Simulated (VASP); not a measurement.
TiAl:

```
CELL_PARAMETERS angstrom
1.82516 -4.81572 0.00000
1.82516 4.81572 0.00000
0.00000 0.00000 3.62566
ATOMIC_POSITIONS crystal
Ti 0.85400 0.14600 0.75000
Ti 0.14600 0.85400 0.25000
Al 0.55000 0.45000 0.75000
Al 0.45000 0.55000 0.25000
```

```yaml
Program: VASP 6.6.1
Task: relaxation of cell and atoms
Functional: PBE
Potentials_or_basis: VASP PAW PBE potentials, release 64 (Ti_sv, Al)
Cutoff: 600 eV
k_mesh: 6 × 6 × 6
Occupations: gaussian, width 0.1 eV
Spin: no spin polarisation
```

At the start: pressure 21.7 GPa; volume 15.93 Å³/atom.

Question: How do energy, volume and symmetry change on relaxing?

Answer: Over 19 steps the energy falls by 781.9 meV/atom and the volume is 16.53 Å³/atom (+3.7 %); space group Cmcm (No. 63, to 0.1 Å) before and after.

Step by step:
```csv
step,energy change (eV),largest force (eV/Å),pressure (GPa),volume (Å³)
1,0.0000,6.8026,21.73,63.74
2,-1.6848,0.3588,-14.74,85.03
3,-2.2809,1.1186,-7.73,75.81
4,-2.2813,1.1790,-7.42,75.56
5,-2.7470,0.2874,-1.15,68.77
6,-2.7981,0.2528,2.22,66.39
7,-2.8988,0.4738,0.35,66.98
8,-2.9278,0.7087,-0.95,67.52
9,-2.9842,0.6739,-1.20,67.44
10,-2.9931,0.6560,-1.19,67.36
11,-3.0588,0.5512,-0.39,66.65
12,-3.0781,0.4555,0.61,65.98
13,-3.0998,0.2559,0.18,66.17
14,-3.1141,0.1997,-0.39,66.45
15,-3.1208,0.1833,0.10,66.13
16,-3.1231,0.1690,0.64,65.81
17,-3.1272,0.0594,-0.05,66.20
18,-3.1274,0.0391,-0.25,66.31
19,-3.1277,0.0312,0.10,66.11
```

Final structure:
```
Ti Al
1.0
     1.49615   -5.24321    0.00000
     1.49615    5.24321    0.00000
     0.00000    0.00000    4.21361
Ti Al
2 2
Direct
  0.83249 0.16751 0.75000
  0.16751 0.83249 0.25000
  0.57287 0.42713 0.75000
  0.42713 0.57287 0.25000
```

Caveat: a cell axis changed by over 15 % at a fixed basis, so the end point is rough.

The PBE cell relaxation behind this (4 atoms in its input) needed 12 min of wall time on one MPI rank of Intel Xeon 6975P-C (Granite Rapids). Launch command: `mpirun -np 1 vasp_std > vasp.out`. The host was shared with other jobs.
